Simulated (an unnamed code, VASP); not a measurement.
**Bi2Se3: VASP beside the unnamed code**

```
Bi Se
1.0
     2.01836    1.16530    9.30047
    -2.01836    1.16530    9.30047
     0.00000   -2.33060    9.30047
Bi Se
2 3
Direct
  0.40080 0.40080 0.40080
  0.59920 0.59920 0.59920
  0.00000 0.00000 0.00000
  0.21170 0.21170 0.21170
  0.78830 0.78830 0.78830
```

Alike in both runs: task single point; functional PBE; dispersion D3(BJ); k mesh 5 × 5 × 5; no spin polarisation.

```csv
,VASP,unnamed code
version,VASP 6.6.1,unnamed code
potentials or method,"VASP PAW PBE potentials, release 64 (Bi_d, Se), cutoff 520 eV",plane waves
occupations,"gaussian, width 0.01 eV",fixed
valence electrons in the cell,48,78
```

|  | VASP | unnamed code | unnamed code less VASP |
| --- | --- | --- | --- |
| pressure (GPa) | 6.0 | 6.0 | -0.03 |
| traceless stress, the component that is largest in VASP (GPa) | -0.08 | -0.11 | -0.028 |

VASP's potentials hold 48 valence electrons a cell and the unnamed code's 78, so a difference there can come from the potentials and not from the codes. The unnamed code's warnings: stress scf threshold loose.

Spin-orbit coupling is off throughout.
